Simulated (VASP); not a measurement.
A run of VASP 6.6.1 is set up as follows.

INCAR

```
SYSTEM = C
ALGO = Normal
EDIFF = 1E-6
ENCUT = 520
GGA = CA
ISIF = 2
ISMEAR = 0
LASPH = .TRUE.
LCHARG = .FALSE.
LREAL = .FALSE.
LWAVE = .FALSE.
NBANDS = 36
NELM = 100
PREC = Accurate
SIGMA = 0.01
```

File KPOINTS:

```
k-points
0
G
  18 18 2
  0 0 0
```

The input POSCAR:

```
C
1.0
    2.4448076995      0.0000000000      0.0000000000
   -1.2224038498      2.1172655752      0.0000000000
    0.0000000000      0.0000000000     20.5198371635
C
12
Direct
    0.0000000000      0.0000000000      0.9196873279
    0.3333333333      0.6666666667      0.9196612247
    0.0000000000      0.0000000000      0.7470054420
    0.3333333333      0.6666666667      0.7469793388
    0.6666666667      0.3333333333      0.2530206612
    0.0000000000      0.0000000000      0.2529945580
    0.6666666667      0.3333333333      0.0803387753
    0.0000000000      0.0000000000      0.0803126721
    0.3333333333      0.6666666667      0.5863539946
    0.6666666667      0.3333333333      0.5863278913
    0.3333333333      0.6666666667      0.4136721087
    0.6666666667      0.3333333333      0.4136460054
```

Potentials or basis: VASP PAW LDA potentials, release 64 (C).

Launch:

```sh
$ cat potpaw_LDA.64/C/POTCAR > POTCAR
$ mpirun -np 1 vasp_std > vasp.out
```

Task: Predict the pressure.

Result: 0.8 GPa.

Stress tensor (GPa, compression positive):
```
1.21 0.00 0.00
0.00 1.21 0.00
0.00 0.00 0.11
```

Timing: the LDA single point behind this (12 atoms in its input) took 9.2 min of wall time on one MPI rank of Intel Xeon 8259CL. The host was shared with other jobs, which can slow a run.
